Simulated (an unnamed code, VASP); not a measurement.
## Two plane-wave programs on AlIn2As3

```
Al In As
1.0
    -2.13605    2.13605    9.00962
     2.13605   -2.13605    9.00962
     2.13605    2.13605   -9.00962
Al In As
1 2 3
Direct
  0.00000 0.00000 0.00000
  0.66238 0.66238 0.00000
  0.33762 0.33762 0.00000
  0.42622 0.92622 0.50000
  0.07378 0.57378 0.50000
  0.75000 0.25000 0.50000
```

Alike in both runs: task relaxation of cell and atoms; functional PBE; k mesh 12 × 12 × 12; occupations gaussian, width 0.01 eV; no spin polarisation.

|  | VASP | unnamed code |
| --- | --- | --- |
| version | VASP 6.6.1 | unnamed code |
| potentials or method | VASP PAW PBE potentials, release 64 (Al, In_d, As) | scalar-relativistic, plane waves, PAW |
| plane-wave cutoff (eV) | 500 | 420 |
| valence electrons in the cell | 44 | 74 |

|  | VASP | unnamed code | unnamed code less VASP |
| --- | --- | --- | --- |
| gap on the k mesh at the Fermi level, each at its own relaxed structure (eV) | 0.10 | 0.11 | +0.005 |
| relaxed volume (Å³/atom) | 27.40 | 27.37 | -0.034 |
| relaxed length of the cell vector where the two differ most in proportion (Å) | 9.552 | 9.548 | -0.0041 |

VASP's potentials hold 44 valence electrons a cell and the unnamed code's 74, so a difference there can come from the potentials and not from the codes.

How long it took:

- unnamed code: 8.9 min of wall time on 1 thread of an Arm Neoverse V2, started by `dft run input.yaml --threads 1 --pin off --max-ram 2560MiB --backend cpu --events-out ev --progress --plain --runs-dir out`.

Each time is that of a single run on a host shared with other jobs, which can slow it. The unnamed code's time covers its whole relaxation, of 4 steps. The unnamed code was a development build. These times show the scale of the cost.
